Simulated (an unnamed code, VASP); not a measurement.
BeS in VASP and in the unnamed code

```xyz
2
Lattice="0.0000 2.4200 2.4200 2.4200 0.0000 2.4200 2.4200 2.4200 0.0000" Properties=species:S:1:pos:R:3 pbc="T T T"
Be    0.0000    0.0000    0.0000
S     1.2100    1.2100    1.2100
```

Alike in both runs: task single point; functional LDA; k mesh 6 × 6 × 6; occupations gaussian, width 0.1 eV; no spin polarisation.

```csv
,VASP,unnamed code
version,VASP 6.6.1,unnamed code
potentials or method,"VASP PAW LDA potentials, release 64 (Be, S), cutoff 600 eV","scalar-relativistic, plane waves, PAW"
valence electrons in the cell,8,8
```

The unnamed code gave:

```
gap on the k mesh at the Fermi level (eV) : 2.88
least direct gap on the mesh (eV)         : 5.52
pressure (GPa)                            : -2.6
```

Problem. Estimate VASP's values.

Solution. gap on the k mesh at the Fermi level (eV): 2.89; least direct gap on the mesh (eV): 5.54; pressure (GPa): -2.5.

LDA's correlation is that of Perdew and Zunger in VASP and of Perdew and Wang (1992) in the unnamed code.

Cost of the runs:

|  | VASP | unnamed code |
| --- | --- | --- |
| wall time | not given | 2.8 s |
| run on | 1 core | 4 threads |
| processor | Intel Xeon 8259CL | AMD EPYC 7R43 (Zen 3) |
| launch command | `mpirun -np 1 vasp_std > vasp.out` | `dft run input.yaml --threads 4 --pin off --max-ram 12288MiB --backend cpu --events-out ev --progress --plain --runs-dir out` |

Each time is that of a single run on a shared host, so it is rough. A run may also have computed things that aren't shown. The unnamed code was a development build. These times show the scale of the cost.
